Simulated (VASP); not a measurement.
# NaB2 (Fm-3m) in VASP: single point with PBE

Aim: the single point of NaB2 with PBE.

Everything below comes from runs of VASP 6.6.1. Logs are shortened: lines on timing, memory, paths and dates and some standing lists are left out, and cuts for length are marked.

## Step 1: The cell of the first run

Symmetry: Fm-3m, No. 225, cubic system. The conventional cell has a = 5.623 Å, b = 5.623 Å, c = 5.623 Å, α = 90.00°, β = 90.00°, γ = 90.00°. Within 3.2 Å of Na (site symmetry m-3m) lie 8 B at 2.43 Å. Within 3.2 Å of B (site symmetry -43m) lie 4 Na at 2.43 Å and 6 B at 2.81 Å.

The cell was generated, and may not be a known phase.

## Step 2: Single point, PBE

File INCAR:

```
SYSTEM = NaB2
PREC = Accurate
ENCUT = 500
EDIFF = 1E-6
ISMEAR = 0
SIGMA = 0.1
LREAL = .FALSE.
LASPH = .TRUE.
NELM = 120
ALGO = Normal
ISIF = 2
LWAVE = .FALSE.
LCHARG = .TRUE.
GGA = PE
LELF = .TRUE.
LVHAR = .TRUE.
NBANDS = 14
GGA_COMPAT = .FALSE.
```

File KPOINTS:

```
Automatic mesh
0
G
  6 6 6
  0 0 0
```

File POSCAR:

```
NaB2
1.0
    0.0000000000      2.8116490172      2.8116490172
    2.8116490172      0.0000000000      2.8116490172
    2.8116490172      2.8116490172      0.0000000000
Na B
1 2
Direct
    0.0000000000      0.0000000000      0.0000000000
    0.2500000000      0.2500000000      0.2500000000
    0.7500000000      0.7500000000      0.7500000000
```

Potentials or basis: VASP PAW PBE potentials, release 64 (Na_pv, B).

Run with:

```sh
$ cat potpaw_PBE.64/Na_pv/POTCAR potpaw_PBE.64/B/POTCAR > POTCAR
$ mpirun -np 1 vasp_std > vasp.out
```

OUTCAR:

```text
SYSTEM = NaB2
   PREC = Accurate
   ENCUT = 500
   EDIFF = 1E-6
   ISMEAR = 0
   LREAL = .FALSE.
   LASPH = .TRUE.
   NELM = 120
   ISIF = 2
   GGA = PE

 ion  position               nearest neighbor table
   1  0.000  0.000  0.000-   3 2.43   3 2.43   3 2.43   2 2.43   3 2.43   2 2.43   2 2.43   2 2.43

   2  0.250  0.250  0.250-   1 2.43   1 2.43   1 2.43   1 2.43
   3  0.750  0.750  0.750-   1 2.43   1 2.43   1 2.43   1 2.43

  LATTYP: Found a face centered cubic cell.
 ALAT       =     5.6232980344

  Lattice vectors:

 A1 = (   0.0000000000,   2.8116490172,   2.8116490172)
 A2 = (   2.8116490172,   0.0000000000,   2.8116490172)
 A3 = (   2.8116490172,   2.8116490172,   0.0000000000)

Analysis of symmetry for initial positions (statically):
=====================================================================
 Subroutine PRICEL returns:
 Original cell was already a primitive cell.

 Routine SETGRP: Setting up the symmetry group for a
 face centered cubic supercell.

 Subroutine GETGRP returns: Found 48 space group operations
 (whereof 48 operations were pure point group operations)
 out of a pool of 48 trial point group operations.

The static configuration has the point symmetry O_h .

Analysis of symmetry for dynamics (positions and initial velocities):
=====================================================================
 Subroutine PRICEL returns:
 Original cell was already a primitive cell.

 Routine SETGRP: Setting up the symmetry group for a
 face centered cubic supercell.

 Subroutine GETGRP returns: Found 48 space group operations
 (whereof 48 operations were pure point group operations)
 out of a pool of 48 trial point group operations.

The dynamic configuration has the point symmetry O_h .

 Subroutine INISYM returns: Found 48 space group operations
 (whereof 48 operations are pure point group operations),
 and found     1 'primitive' translations

----------------------------------------------------------------------------------------

                                     Primitive cell

  volume of cell :      44.4543

  direct lattice vectors                    reciprocal lattice vectors
     0.000000000  2.811649017  2.811649017    -0.177831585  0.177831585  0.177831585
     2.811649017  0.000000000  2.811649017     0.177831585 -0.177831585  0.177831585
     2.811649017  2.811649017  0.000000000     0.177831585  0.177831585 -0.177831585

  length of vectors
     3.976272173  3.976272173  3.976272173     0.308013340  0.308013340  0.308013340

  position of ions in fractional coordinates (direct lattice)
     0.000000000  0.000000000  0.000000000
     0.250000000  0.250000000  0.250000000
     0.750000000  0.750000000  0.750000000

  ion indices of the primitive-cell ions
   primitive index   ion index
                 1           1
                 2           2
                 3           3

----------------------------------------------------------------------------------------

 KPOINTS: Automatic mesh

Automatic generation of k-mesh.
 Grid dimensions read from file:
 generate k-points for:    6    6    6

 Generating k-lattice:

  Cartesian coordinates                     Fractional coordinates (reciprocal lattice)
    -0.029638597  0.029638597  0.029638597     0.166666667  0.000000000  0.000000000
     0.029638597 -0.029638597  0.029638597     0.000000000  0.166666667  0.000000000
     0.029638597  0.029638597 -0.029638597     0.000000000  0.000000000  0.166666667

  Length of vectors
     0.051335557  0.051335557  0.051335557

  Shift w.r.t. Gamma in fractional coordinates (k-lattice)
     0.000000000  0.000000000  0.000000000

 Subroutine IBZKPT returns following result:
 ===========================================

 Found     16 irreducible k-points:

 Following reciprocal coordinates:
            Coordinates               Weight
  0.000000  0.000000  0.000000      1.000000
  0.166667  0.000000  0.000000      8.000000
  0.333333  0.000000  0.000000      8.000000
  0.500000  0.000000  0.000000      4.000000
  0.166667  0.166667  0.000000      6.000000
  0.333333  0.166667  0.000000     24.000000
[... 8 lines left out ...]
 -0.333333  0.333333  0.166667     24.000000
 -0.333333  0.500000  0.166667     12.000000
   k-points           NKPTS =     16   k-points in BZ     NKDIM =     16   number of bands    NBANDS=     14
   number of dos      NEDOS =    301   number of ions     NIONS =      3
   total plane-waves  NPLWV =  27000
   dimension x,y,z NGX =    30 NGY =   30 NGZ =   30
   dimension x,y,z NGXF=    60 NGYF=   60 NGZF=   60
   ions per type =               1   2
   NGX,Y,Z   is equivalent  to a cutoff of  12.54, 12.54, 12.54 a.u.
   NGXF,Y,Z  is equivalent  to a cutoff of  25.09, 25.09, 25.09 a.u.
 SYSTEM =  NaB2
   PREC   = accura    normal or accurate (medium, high low for compatibility)
   ISTART =      0    job   : 0-new  1-cont  2-samecut
   ICHARG =      2    charge: 1-file 2-atom 10-const
   ISPIN  =      1    spin polarized calculation?
   LNONCOLLINEAR =      F non collinear calculations
   LSORBIT =      F    spin-orbit coupling
   LASPH  =      T    aspherical Exc in radial PAW
   ENCUT  =  500.0 eV  36.75 Ry    6.06 a.u.   7.25  7.25  7.25*2*pi/ulx,y,z
   NELM   =    120;   NELMIN=  2; NELMDL= -5     # of ELM steps
   EDIFF  = 0.1E-05   stopping-criterion for ELM
   LREAL  =      F    real-space projection
   EDIFFG = 0.1E-04   stopping-criterion for IOM
   NSW    =      0    number of steps for IOM
   IBRION =     -1    ionic relax: 0-MD 1-quasi-New 2-CG
   NFREE  =      0    steps in history (QN), initial steepest desc. (CG)
   ISIF   =      2    stress and relaxation
   ISYM   =      2    0-nonsym 1-usesym 2-fastsym
   POTIM  = 0.5000    time-step for ionic-motion
   TEBEG  =    0.0;   TEEND  =   0.0 temperature during run
   PSTRESS=    0.0 pullay stress
   NELECT =      13.0000    total number of electrons
   NUPDOWN=      -1.0000    fix difference up-down
   EMIN   =  10.00;   EMAX   =-10.00  energy-range for DOS
   EFERMI =   0.00;   METHOD = LEGACY
   ISMEAR =     0;   SIGMA  =   0.10  broadening in eV -4-tet -1-fermi 0-gaus
   EFERMI_NEDOS =   21; number of points for ismear=-14 and -15
   IALGO  =     38    algorithm
   IMIX   =      4    mixing-type and parameters
     AMIX     =   0.40;   BMIX     =  1.00
     AMIX_MAG =   1.60;   BMIX_MAG =  1.00
  volume/ion in A,a.u.               =      14.82       100.00
  Fermi-wavevector in a.u.,A,eV,Ry     =   1.086638  2.053448 16.065513  1.180782
  Thomas-Fermi vector in A             =   2.222779
   LORBIT       =      0    0 simple, 1 ext, 2 COOP (PROOUT), +10 PAW based schemes
   GGA     = PE    functional components
   LHFCALC =     F    Hartree Fock is set to
   AEXX    =    0.0000 exact exchange contribution
   IVDW    =     0    specifies the selected vdW correction
   LEPSILON=     F    determine dielectric tensor
   LRPA    =     F    only Hartree local field effects (RPA)
 non-spin polarized calculation
 Gauss-broadening in eV      SIGMA  =   0.10
  energy-cutoff  :      500.00
  volume of cell :       44.45
 maximum number of plane-waves:      1158
 NGX is ok and might be reduce to    30
   NGX = 15   NGY = 15   NGZ = 15

 number of electron      13.0000001 magnetization

 Free energy of the ion-electron system (eV)
  ---------------------------------------------------
  ext. energy  EPLUGINS =         0.00000000
  ---------------------------------------------------
  free energy    TOTEN  =        -7.23868001 eV

  energy without entropy =       -7.22982535  energy(sigma->0) =       -7.23425268

 E-fermi :   1.4749     XC(G=0):  -9.2733

 val. band max:        1.4527179961   @ k =  -0.3333   0.3333   0.0000
 cond. band min:       1.5068878841   @ k =   0.1667   0.1667   0.0000
 fundamental gap:      0.0541698880
 Fermi energy:         1.4749486113

 k-point     1 :       0.0000    0.0000    0.0000
  band No.  band energies     occupation
      1     -20.9955      2.00000
      2     -20.9955      2.00000
      3     -20.9955      2.00000
      4      -7.0803      2.00000
      5       0.9206      2.00000
      6       1.8908      0.00000
      7       1.8908      0.00000
      8       1.8908      0.00000
      9       5.8010      0.00000
     10       5.8010      0.00000
     11       5.8010      0.00000
     12      11.0953      0.00000
     13      11.0953      0.00000
     14      11.0953      0.00000

 k-point     2 :       0.1667    0.0000    0.0000
  band No.  band energies     occupation
      1     -21.0066      2.00000
      2     -20.9971      2.00000
      3     -20.9971      2.00000
      4      -6.7454      2.00000
      5      -0.5201      2.00000
      6       1.9901      0.00000
      7       1.9901      0.00000
      8       2.8851      0.00000
      9       5.1670      0.00000
     10       5.1670      0.00000
     11       5.4572      0.00000
     12      10.9679      0.00000
     13      11.6365      0.00000
     14      11.6365      0.00000

 k-point     3 :       0.3333    0.0000    0.0000
  band No.  band energies     occupation
      1     -21.0287      2.00000
      2     -21.0004      2.00000
      3     -21.0004      2.00000
      4      -5.7813      2.00000
      5      -2.4651      2.00000
      6       2.3261      0.00000
      7       2.3261      0.00000
      8       3.6295      0.00000
      9       4.0072      0.00000
     10       4.0072      0.00000
     11       4.7564      0.00000
     12      11.6551      0.00000
     13      13.1900      0.00000
     14      13.1900      0.00000
[... 188 lines left out ...]
 k-point    15 :      -0.3333    0.3333    0.1667
  band No.  band energies     occupation
      1     -21.0300      2.00000
      2     -21.0192      2.00000
      3     -21.0082      2.00000
      4      -3.7404      2.00000
      5      -3.6820      2.00000
      6       0.0050      2.00000
      7       0.1370      2.00000
      8       3.5336      0.00000
      9       3.5705      0.00000
     10       6.4795      0.00000
     11       6.6189      0.00000
     12      10.9734      0.00000
     13      12.7977      0.00000
     14      16.4243      0.00000

 k-point    16 :      -0.3333    0.5000    0.1667
  band No.  band energies     occupation
      1     -21.0315      2.00000
      2     -21.0184      2.00000
      3     -21.0120      2.00000
      4      -3.8485      2.00000
      5      -2.8434      2.00000
      6      -1.0290      2.00000
      7      -0.0353      2.00000
      8       2.2792      0.00000
      9       5.0029      0.00000
     10       6.7891      0.00000
     11       7.2867      0.00000
     12       9.6431      0.00000
     13      13.6512      0.00000
     14      17.2443      0.00000

------------------------ aborting loop because EDIFF is reached ----------------------------------------

  FORCE on cell =-STRESS in cart. coord.  units (eV):
  Direction    XX          YY          ZZ          XY          YZ          ZX
  --------------------------------------------------------------------------------------
  -------------------------------------------------------------------------------------
  Total        0.0375417      0.0375417      0.0375417     -0.0000000     -0.0000000     -0.0000000
  in kB        1.3530413      1.3530413      1.3530413     -0.0000000     -0.0000000     -0.0000000
  external PRESSURE =       1.3530413 kB  Pullay stress =       0.0000000 kB

 VOLUME and BASIS-vectors are now :
 -----------------------------------------------------------------------------
  energy-cutoff  :      500.00
  volume of cell :       44.45
      direct lattice vectors                 reciprocal lattice vectors
     0.000000000  2.811649017  2.811649017    -0.177831585  0.177831585  0.177831585
     2.811649017  0.000000000  2.811649017     0.177831585 -0.177831585  0.177831585
     2.811649017  2.811649017  0.000000000     0.177831585  0.177831585 -0.177831585

 POSITION                                       TOTAL-FORCE (eV/Angst)
 -----------------------------------------------------------------------------------
      0.00000      0.00000      0.00000         0.000000      0.000000     -0.000000
      1.40582      1.40582      1.40582        -0.000000      0.000000      0.000000
      4.21747      4.21747      4.21747        -0.000000     -0.000000     -0.000000
 -----------------------------------------------------------------------------------
    total drift:                                0.000000     -0.000000     -0.000000

  FREE ENERGIE OF THE ION-ELECTRON SYSTEM (eV)
  ---------------------------------------------------
  free  energy   TOTEN  =        -7.2386800081 eV

  energy  without entropy=       -7.2298253496  energy(sigma->0) =       -7.23425268
```

It took 15 s on 1 thread of Intel Xeon (Emerald Rapids), shared host; peak memory 0.15 GiB.

What came out:

| Quantity | Value |
| --- | --- |
| Free energy | -7.2387 eV |
| Pressure | 0.1 GPa |
| Band gap on the k mesh | zero (an odd number of electrons rules out a gap without spin polarisation) |

Levels at points of the mesh, in eV from the Fermi level:
| k point | band 2 | band 3 | band 4 | band 5 | band 6 | band 7 | band 8 | band 9 | band 10 | band 11 |
| --- | --- | --- | --- | --- | --- | --- | --- | --- | --- | --- |
| (0.00, 0.00, 0.00) | -22.47 | -22.47 | -8.56 | -0.55 | 0.42 | 0.42 | 0.42 | 4.33 | 4.33 | 4.33 |
| (0.50, 0.00, 0.00) | -22.48 | -22.48 | -5.86 | -5.69 | 1.38 | 1.38 | 1.67 | 1.67 | 2.61 | 2.70 |
| (0.50, 0.50, 0.00) | -22.49 | -22.49 | -5.68 | -3.34 | -2.90 | -0.84 | -0.84 | 5.12 | 5.12 | 6.06 |

Caveat: an odd number of electrons without spin polarisation forces a metal; a magnetic or distorted state may lie lower.

The gap in the log of VASP goes by the Fermi energy; the results here count the filled bands.